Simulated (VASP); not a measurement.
GeF:

```
F Ge
1.0
     0.00000    2.49369    2.49369
     2.49369    0.00000    2.49369
     2.49369    2.49369    0.00000
F Ge
1 1
Direct
  0.50000 0.50000 0.50000
  0.00000 0.00000 0.00000
```

| Item | Value |
| --- | --- |
| Program | VASP 6.6.1 |
| Task | relaxation of cell and atoms |
| Functional | r2SCAN |
| Potentials or basis | VASP PAW PBE potentials, release 64 (F, Ge_d) |
| Cutoff | 660 eV |
| k mesh | 6 × 6 × 6 |
| Occupations | fermi-dirac, width 0.025 eV |
| Spin | no spin polarisation |

At the start: pressure 4.2 GPa; volume 15.51 Å³/atom.

How do energy, volume and symmetry change on relaxing?

Over 3 steps the energy falls by 10.9 meV/atom and the volume is 16.38 Å³/atom (+5.6 %); space group Fm-3m (No. 225, to 0.1 Å) before and after.

The path:
```
step  energy change (eV)  largest force (eV/Å)  pressure (GPa)  volume (Å³)
   1              0.0000                0.0000            4.24        31.01
   2             -0.0218                0.0000           -0.28        32.89
   3             -0.0219                0.0000            0.00        32.75
```

Final structure:
```yaml
crystal:
  lattice:
    - [0.00000, 2.53948, 2.53948]
    - [2.53948, 0.00000, 2.53948]
    - [2.53948, 2.53948, 0.00000]
  atoms:
    - { symbol: F, position: [0.50000, 0.50000, 0.50000] }
    - { symbol: Ge, position: [0.00000, 0.00000, 0.00000] }
```

Caveat: the k points lie up to 0.36 Å⁻¹ apart in the final cell, too coarse for converged energies and pressures of a metal; the PAW data sets were made with another functional, which shifts forces and pressure a little; an odd number of electrons without spin polarisation forces a metal; a magnetic or distorted state may lie lower.

Cost: the r2SCAN cell relaxation behind this (2 atoms in its input) took 2.9 min (wall time) on one MPI rank of Intel Xeon 8481C. Launch command: `mpirun -np 1 vasp_std > vasp.out`. The host was shared with other jobs, which can slow a run.
